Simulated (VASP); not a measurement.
# Hf (Pm-3m) in VASP: notebook

Hf is run at these levels: PBE; tasks: single point.

Program: VASP 6.6.1. These are calculated values, not measurements. Logs are shortened: lines on timing, memory, paths and dates and some standing lists are left out, and cuts for length are marked.

## (1) The cell of the first run

It takes space group Pm-3m (No. 221, cubic). The conventional cell has a = 2.920 Å, b = 2.920 Å, c = 2.920 Å, α = 90.00°, β = 90.00°, γ = 90.00°. Hf (site symmetry m-3m) has 6 Hf at 2.92 Å within 3.8 Å.

## (2) Single point, PBE

The input, INCAR:

```
SYSTEM = Hf
PREC = Accurate ; ENCUT = 520
EDIFF = 1E-6 ; ISMEAR = -1
SIGMA = 0.03 ; LREAL = .FALSE.
LASPH = .TRUE. ; NELM = 60
ALGO = Normal ; ISIF = 2
LWAVE = .FALSE. ; LCHARG = .FALSE.
GGA = PE ; NBANDS = 11
```

The input, KPOINTS:

```
Automatic mesh
0
G
  12 12 12
  0 0 0
```

The input, POSCAR:

```
Hf
1.0
    2.9204338383      0.0000000000      0.0000000000
    0.0000000000      2.9204338383      0.0000000000
    0.0000000000      0.0000000000      2.9204338383
Hf
1
Direct
    0.0000000000      0.0000000000      0.0000000000
```

Potentials or basis: VASP PAW PBE potentials, release 64 (Hf_pv).

On the command line:

```
$ cat potpaw_PBE.64/Hf_pv/POTCAR > POTCAR
$ mpirun -np 1 vasp_std > vasp.out
```

OUTCAR:

```text
SYSTEM = Hf
   PREC = Accurate
   ENCUT = 520
   EDIFF = 1E-6
   ISMEAR = -1
   LREAL = .FALSE.
   LASPH = .TRUE.
   NELM = 60
   ISIF = 2
   GGA = PE

 ion  position               nearest neighbor table
   1  0.000  0.000  0.000-

  LATTYP: Found a simple cubic cell.
 ALAT       =     2.9204338383

  Lattice vectors:

 A1 = (   2.9204338383,   0.0000000000,   0.0000000000)
 A2 = (   0.0000000000,   2.9204338383,   0.0000000000)
 A3 = (   0.0000000000,   0.0000000000,   2.9204338383)

Analysis of symmetry for initial positions (statically):
=====================================================================
 Subroutine PRICEL returns:
 Original cell was already a primitive cell.

 Routine SETGRP: Setting up the symmetry group for a
 simple cubic supercell.

 Subroutine GETGRP returns: Found 48 space group operations
 (whereof 48 operations were pure point group operations)
 out of a pool of 48 trial point group operations.

The static configuration has the point symmetry O_h .

Analysis of symmetry for dynamics (positions and initial velocities):
=====================================================================
 Subroutine PRICEL returns:
 Original cell was already a primitive cell.

 Routine SETGRP: Setting up the symmetry group for a
 simple cubic supercell.

 Subroutine GETGRP returns: Found 48 space group operations
 (whereof 48 operations were pure point group operations)
 out of a pool of 48 trial point group operations.

The dynamic configuration has the point symmetry O_h .

 Subroutine INISYM returns: Found 48 space group operations
 (whereof 48 operations are pure point group operations),
 and found     1 'primitive' translations

----------------------------------------------------------------------------------------

                                     Primitive cell

  volume of cell :      24.9082

  direct lattice vectors                    reciprocal lattice vectors
     2.920433838  0.000000000  0.000000000     0.342414879  0.000000000  0.000000000
     0.000000000  2.920433838  0.000000000     0.000000000  0.342414879  0.000000000
     0.000000000  0.000000000  2.920433838     0.000000000  0.000000000  0.342414879

  length of vectors
     2.920433838  2.920433838  2.920433838     0.342414879  0.342414879  0.342414879

  position of ions in fractional coordinates (direct lattice)
     0.000000000  0.000000000  0.000000000

  ion indices of the primitive-cell ions
   primitive index   ion index
                 1           1

----------------------------------------------------------------------------------------

 KPOINTS: Automatic mesh

Automatic generation of k-mesh.
 Grid dimensions read from file:
 generate k-points for:   12   12   12

 Generating k-lattice:

  Cartesian coordinates                     Fractional coordinates (reciprocal lattice)
     0.028534573  0.000000000  0.000000000     0.083333333  0.000000000  0.000000000
     0.000000000  0.028534573  0.000000000     0.000000000  0.083333333  0.000000000
     0.000000000  0.000000000  0.028534573     0.000000000  0.000000000  0.083333333

  Length of vectors
     0.028534573  0.028534573  0.028534573

  Shift w.r.t. Gamma in fractional coordinates (k-lattice)
     0.000000000  0.000000000  0.000000000

 Subroutine IBZKPT returns following result:
 ===========================================

 Found     84 irreducible k-points:

 Following reciprocal coordinates:
            Coordinates               Weight
  0.000000  0.000000  0.000000      1.000000
  0.083333  0.000000  0.000000      6.000000
  0.166667  0.000000  0.000000      6.000000
  0.250000  0.000000  0.000000      6.000000
  0.333333  0.000000  0.000000      6.000000
  0.416667  0.000000  0.000000      6.000000
[... 16 lines left out ...]
  0.333333  0.333333  0.000000     12.000000
  0.416667  0.333333  0.000000     24.000000
 [... further k-points ...]
   k-points           NKPTS =     84   k-points in BZ     NKDIM =     84   number of bands    NBANDS=     11
   number of dos      NEDOS =    301   number of ions     NIONS =      1
   total plane-waves  NPLWV =  13824
   dimension x,y,z NGX =    24 NGY =   24 NGZ =   24
   dimension x,y,z NGXF=    48 NGYF=   48 NGZF=   48
   ions per type =               1
   NGX,Y,Z   is equivalent  to a cutoff of  13.66, 13.66, 13.66 a.u.
   NGXF,Y,Z  is equivalent  to a cutoff of  27.32, 27.32, 27.32 a.u.
 SYSTEM =  Hf
   PREC   = accura    normal or accurate (medium, high low for compatibility)
   ISTART =      0    job   : 0-new  1-cont  2-samecut
   ICHARG =      2    charge: 1-file 2-atom 10-const
   ISPIN  =      1    spin polarized calculation?
   LNONCOLLINEAR =      F non collinear calculations
   LSORBIT =      F    spin-orbit coupling
   LASPH  =      T    aspherical Exc in radial PAW
   ENCUT  =  520.0 eV  38.22 Ry    6.18 a.u.   5.43  5.43  5.43*2*pi/ulx,y,z
   NELM   =     60;   NELMIN=  2; NELMDL= -5     # of ELM steps
   EDIFF  = 0.1E-05   stopping-criterion for ELM
   LREAL  =      F    real-space projection
   EDIFFG = 0.1E-04   stopping-criterion for IOM
   NSW    =      0    number of steps for IOM
   IBRION =     -1    ionic relax: 0-MD 1-quasi-New 2-CG
   NFREE  =      0    steps in history (QN), initial steepest desc. (CG)
   ISIF   =      2    stress and relaxation
   ISYM   =      2    0-nonsym 1-usesym 2-fastsym
   POTIM  = 0.5000    time-step for ionic-motion
   TEBEG  =    0.0;   TEEND  =   0.0 temperature during run
   PSTRESS=    0.0 pullay stress
   NELECT =      10.0000    total number of electrons
   NUPDOWN=      -1.0000    fix difference up-down
   EMIN   =  10.00;   EMAX   =-10.00  energy-range for DOS
   EFERMI =   0.00;   METHOD = LEGACY
   ISMEAR =    -1;   SIGMA  =   0.03  broadening in eV -4-tet -1-fermi 0-gaus
   EFERMI_NEDOS =   21; number of points for ismear=-14 and -15
   IALGO  =     38    algorithm
   IMIX   =      4    mixing-type and parameters
     AMIX     =   0.40;   BMIX     =  1.00
     AMIX_MAG =   1.60;   BMIX_MAG =  1.00
  volume/ion in A,a.u.               =      24.91       168.09
  Fermi-wavevector in a.u.,A,eV,Ry     =   1.207705  2.282231 19.844790  1.458551
  Thomas-Fermi vector in A             =   2.343335
   LORBIT       =      0    0 simple, 1 ext, 2 COOP (PROOUT), +10 PAW based schemes
   GGA     = PE    functional components
   LHFCALC =     F    Hartree Fock is set to
   AEXX    =    0.0000 exact exchange contribution
   IVDW    =     0    specifies the selected vdW correction
   LEPSILON=     F    determine dielectric tensor
   LRPA    =     F    only Hartree local field effects (RPA)
 non-spin polarized calculation
  energy-cutoff  :      520.00
  volume of cell :       24.91
 maximum number of plane-waves:       691
 NGX is ok and might be reduce to    24
   NGX = 11   NGY = 11   NGZ = 11

 number of electron      10.0000004 magnetization

 Free energy of the ion-electron system (eV)
  ---------------------------------------------------
  ext. energy  EPLUGINS =         0.00000000
  ---------------------------------------------------
  free energy    TOTEN  =        -8.84648779 eV

  energy without entropy =       -8.84285848  energy(sigma->0) =       -8.84467313

 E-fermi :   3.8047     XC(G=0): -10.7094

 val. band max:        3.8026355085   @ k =   0.5000   0.2500   0.2500
 cond. band min:       3.8259594910   @ k =   0.4167   0.0000   0.0000
 fundamental gap:      0.0233239825
 Fermi energy:         3.8047249742

 k-point     1 :       0.0000    0.0000    0.0000
  band No.  band energies     occupation
      1     -26.2370      2.00000
      2     -26.2370      2.00000
      3     -26.2370      2.00000
      4      -2.6914      2.00000
      5       2.3701      2.00000
      6       2.3702      2.00000
      7      10.1846      0.00000
      8      10.1846      0.00000
      9      10.1846      0.00000
     10      16.5516      0.00000
     11      16.5516      0.00000

 k-point     2 :       0.0833    0.0000    0.0000
  band No.  band energies     occupation
      1     -26.3015      2.00000
      2     -26.2316      2.00000
      3     -26.2316      2.00000
      4      -2.5111      2.00000
      5       2.4226      2.00000
      6       2.5357      2.00000
      7       9.8238      0.00000
      8       9.8238      0.00000
      9      10.2080      0.00000
     10      15.6023      0.00000
     11      16.8271      0.00000

 k-point     3 :       0.1667    0.0000    0.0000
  band No.  band energies     occupation
      1     -26.4746      2.00000
      2     -26.2170      2.00000
      3     -26.2170      2.00000
      4      -2.0091      2.00000
      5       2.5702      2.00000
      6       2.9892      2.00000
      7       9.0144      0.00000
      8       9.0144      0.00000
      9      10.2724      0.00000
     10      14.0095      0.00000
     11      16.8268      0.00000

 k-point     4 :       0.2500    0.0000    0.0000
  band No.  band energies     occupation
      1     -26.7037      2.00000
      2     -26.1968      2.00000
      3     -26.1968      2.00000
      4      -1.2832      2.00000
      5       2.7838      2.00000
      6       3.5589      1.99945
      7       8.1460      0.00000
      8       8.1460      0.00000
      9      10.3621      0.00000
     10      12.7619      0.00000
     11      16.8272      0.00000
[... 239 lines left out ...]
 k-point    22 :       0.5000    0.2500    0.0000
  band No.  band energies     occupation
      1     -27.0787      2.00000
      2     -26.6006      2.00000
      3     -26.1181      2.00000
      4       2.0626      2.00000
      5       2.1269      2.00000
      6       4.9332      0.00000
      7       7.1564      0.00000
      8       7.4781      0.00000
      9       8.7940      0.00000
     10      13.1249      0.00000
     11      16.7945      0.00000

 k-point    23 :       0.3333    0.3333    0.0000
  band No.  band energies     occupation
      1     -26.8504      2.00000
      2     -26.8309      2.00000
      3     -26.1184      2.00000
      4       1.2364      2.00000
      5       2.7758      2.00000
      6       6.1325      0.00000
      7       6.3992      0.00000
      8       7.7955      0.00000
      9       8.0887      0.00000
     10      13.4802      0.00000
     11      15.3474      0.00000

 k-point    24 :       0.4167    0.3333    0.0000
  band No.  band energies     occupation
      1     -26.9934      2.00000
      2     -26.8196      2.00000
      3     -26.1042      2.00000
      4       1.4763      2.00000
      5       2.6317      2.00000
      6       6.2680      0.00000
      7       7.3599      0.00000
      8       7.4843      0.00000
      9       8.0865      0.00000
     10      13.0374      0.00000
     11      15.9052      0.00000

 [... further k-points ...]

------------------------ aborting loop because EDIFF is reached ----------------------------------------

  FORCE on cell =-STRESS in cart. coord.  units (eV):
  Direction    XX          YY          ZZ          XY          YZ          ZX
  --------------------------------------------------------------------------------------
  -------------------------------------------------------------------------------------
  Total       -0.0455132     -0.0455132     -0.0455132     -0.0000000     -0.0000000      0.0000000
  in kB       -2.9275584     -2.9275584     -2.9275584     -0.0000000     -0.0000000      0.0000000
  external PRESSURE =      -2.9275584 kB  Pullay stress =       0.0000000 kB

 VOLUME and BASIS-vectors are now :
 -----------------------------------------------------------------------------
  energy-cutoff  :      520.00
  volume of cell :       24.91
      direct lattice vectors                 reciprocal lattice vectors
     2.920433838  0.000000000  0.000000000     0.342414879  0.000000000  0.000000000
     0.000000000  2.920433838  0.000000000     0.000000000  0.342414879  0.000000000
     0.000000000  0.000000000  2.920433838     0.000000000  0.000000000  0.342414879

 POSITION                                       TOTAL-FORCE (eV/Angst)
 -----------------------------------------------------------------------------------
      0.00000      0.00000      0.00000         0.000000      0.000000      0.000000
 -----------------------------------------------------------------------------------
    total drift:                                0.000000      0.000000      0.000000

  FREE ENERGIE OF THE ION-ELECTRON SYSTEM (eV)
  ---------------------------------------------------
  free  energy   TOTEN  =        -8.8464877855 eV

  energy  without entropy=       -8.8428584775  energy(sigma->0) =       -8.84467313
```

Run time: 22 s. Hardware: 1 thread of Intel Xeon 8259CL, shared host; peak memory 0.15 GiB.

What came out:

| Item | Value |
| --- | --- |
| Free energy | -8.8465 eV |
| Pressure | -0.3 GPa |
| Band gap on the k mesh | zero (band 5 reaches 4.67 eV, above the bottom of band 6 at 2.37 eV) |

Caveat: spin-orbit coupling is left out, which moves the levels of the heavy elements.

## (3) Single point, PBE

The input, INCAR:

```
ALGO = Normal
EDIFF = 1E-7
ENCUT = 520
GGA = PE
ISIF = 2
ISMEAR = -1
LASPH = True
LCHARG = False
LREAL = False
LWAVE = False
NBANDS = 11
NELM = 100
PREC = Accurate
SIGMA = 0.03
```

The input, KPOINTS:

```
k-points
0
Gamma
  12 12 12
```

The input, POSCAR:

```
Hf
1.0
    2.9204338382      0.0000000000      0.0000000000
    0.0000000000      2.9204338382      0.0000000000
    0.0000000000      0.0000000000      2.9204338382
Hf
1
Direct
    0.0000000000      0.0000000000      0.0000000000
```

Potentials or basis: VASP PAW PBE potentials, release 64 (Hf_pv).

On the command line:

```
$ cat potpaw_PBE.64/Hf_pv/POTCAR > POTCAR
$ mpirun -np 1 vasp_std > vasp.out
```

It took 23 s on 1 thread of Intel Xeon 8259CL, shared host; peak memory 0.15 GiB.

The run converged. Its results:

```yaml
Free_energy: -8.8465 eV
Pressure: -0.3 GPa
Band_gap_on_the_k_mesh: zero (band 5 reaches 4.67 eV, above the bottom of band 6 at 2.37 eV)
```

Levels at points of the mesh, in eV from the Fermi level:
```csv
k point,band 2,band 3,band 4,band 5,band 6,band 7,band 8,band 9
"(0.00, 0.00, 0.00)",-30.04,-30.04,-6.50,-1.43,-1.43,6.38,6.38,6.38
"(0.50, 0.00, 0.00)",-29.96,-29.96,-3.17,-0.54,-0.13,3.01,3.01,6.74
"(0.50, 0.50, 0.00)",-30.82,-29.88,-2.83,-0.67,3.73,3.73,4.35,4.35
"(0.50, 0.50, 0.50)",-30.71,-30.71,-1.28,-1.28,-1.28,6.87,8.81,8.81
```

Caveat: spin-orbit coupling is left out, which moves the levels of the heavy elements.
